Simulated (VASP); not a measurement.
Write the native input for VASP 6.6.1 that does the following.

```yaml
Task: single point
Functional: PBE
Dispersion: D3(BJ)
Potentials_or_basis: VASP PAW PBE potentials, release 64 (C_h, F_h, H_h)
Cutoff: 1010 eV
k_mesh: 2 × 2 × 1
Occupations: gaussian, width 0.02 eV
Spin: no spin polarisation
Dipole_correction: no
Further_INCAR_settings: LREAL = Auto; ALGO = Normal; EDIFF = 1e-06; NBANDS = 56; NELMDL = -8
```

The structure of HC18F lies in POSCAR:

```
HC18F
1.0
    7.3980000000      0.0000000000      0.0000000000
   -3.6990000000      6.4068560000      0.0000000000
    0.0000000000      0.0000000000     11.0000000000
C F H
18 1 1
Direct
   -0.0127506776     -0.0071715362      0.0772028182
    0.2114763101      0.1049085542      0.0772586364
   -0.0120359360      0.3284258301      0.0773031818
    0.2105885766      0.4397348715      0.0772354545
   -0.0104934251      0.6609425903      0.0773645455
    0.2091353391      0.7708854390      0.0773561818
    0.3212992555     -0.0049016241      0.0773570909
    0.5439198740      0.1064350440      0.0773321818
    0.3227103668      0.3275523908      0.0772091818
    0.5423145331      0.4370967601      0.0772969091
    0.3202079967      0.6593416490      0.0773212727
    0.5446004810      0.7717584101      0.0774931818
    0.6561835125     -0.0054207555      0.0772984545
    0.8758249815      0.1042093033      0.0771983636
    0.6538495672      0.3260335491      0.0773341818
    0.8781266459      0.4382530215      0.0773765455
    0.6547091116      0.6616526109      0.0776630909
    0.8776978538      0.7732402601      0.0773390000
    0.6246005442      0.7019037106      0.3612880909
    0.6250724197      0.7014162641      0.2758623636
```

The input as run:

INCAR

```
SYSTEM = HC18F
PREC = Accurate ; ENCUT = 1010
EDIFF = 1E-6 ; ISMEAR = 0
SIGMA = 0.02 ; LREAL = Auto
LASPH = .TRUE. ; NELM = 120
ALGO = Normal ; ISIF = 2
LWAVE = .FALSE. ; LCHARG = .FALSE.
GGA = PE ; IVDW = 12
NBANDS = 56 ; GGA_COMPAT = .FALSE.
NELMDL = -8
```

KPOINTS

```
regular mesh
0
G
  2 2 1
  0 0 0
```

Potentials or basis: VASP PAW PBE potentials, release 64 (C_h, F_h, H_h).

Run with:

```bash
$ cat potpaw_PBE.64/C_h/POTCAR potpaw_PBE.64/F_h/POTCAR potpaw_PBE.64/H_h/POTCAR > POTCAR
$ mpirun -np 1 vasp_std > vasp.out
```

Results of the run:

```json
{
  "Largest force": "0.026 eV/Å",
  "Band gap on the k mesh": "0.19 eV",
  "Dispersion energy per atom": "-0.085 eV"
}
```

Caveat: the k points lie up to 0.49 Å⁻¹ apart; there is no dipole correction, which matters where the two faces differ.

It took 11 min on 1 thread of Intel(R) Xeon(R) 6975P-C (Granite Rapids) (shared host), peak memory 1.4 GiB.
